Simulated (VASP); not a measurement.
Wanted: the native input for a VASP 6.6.1 run.

```yaml
Task: relaxation of cell and atoms
Functional: PBE
Potentials_or_basis: VASP PAW PBE potentials, release 64 (I)
Cutoff: 600 eV
k_mesh: 13 × 13 × 13
Occupations: fermi-dirac, width 0.05 eV
Spin: no spin polarisation
Dipole_correction: no
Further_INCAR_settings: ALGO = Normal; EDIFF = 1e-06; IBRION = 2; EDIFFG = -0.005; NSW = 100; ISIF = 3
```

The structure of I lies in POSCAR:

```
I
1.0
    2.7533439860      0.0000000000      0.0000000000
    0.0000000000      2.7533439860      0.0000000000
    0.0000000000      0.0000000000      2.7533439860
I
1
Direct
    0.0000000000      0.0000000000      0.0000000000
```

These files were run (other wordings do the same):

INCAR

```
SYSTEM = I
PREC = Accurate ; ENCUT = 600
EDIFF = 1E-6 ; ISMEAR = -1
SIGMA = 0.05 ; LREAL = .FALSE.
LASPH = .TRUE. ; NELM = 60
ALGO = Normal ; ISIF = 3
LWAVE = .FALSE. ; LCHARG = .FALSE.
GGA = PE ; IBRION = 2
NSW = 100 ; EDIFFG = -0.005
```

KPOINTS

```
regular mesh
0
G
  13 13 13
  0 0 0
```

Potentials or basis: VASP PAW PBE potentials, release 64 (I).

The run is started by

```bash
$ cat potpaw_PBE.64/I/POTCAR > POTCAR
$ mpirun -np 1 vasp_std > vasp.out
```

Results of the run:

```
Relaxed volume                        : 41.47 Å³/atom
Relaxed cell                          : a = 3.461 Å, b = 3.461 Å, c = 3.461 Å, α = 90.00°, β = 90.00°, γ = 90.00°
Space group after relaxing (to 0.1 Å) : Pm-3m (No. 221)
Energy gained by relaxing             : 2875.3 meV/atom
Ionic steps                           : 7
Pressure after relaxing               : 0.0 GPa
Band gap on the k mesh                : zero (an odd number of electrons rules out a gap without spin polarisation)
```

Caveat: the volume moved by over 15 % at a fixed basis, so the end points are rough; spin-orbit coupling is left out, which moves the levels of the heavy elements; an odd number of electrons without spin polarisation forces a metal; a magnetic or distorted state may lie lower.

Run time: 57 s on 1 thread of Intel Xeon 8481C, with other jobs on the host, peak memory 0.15 GiB.
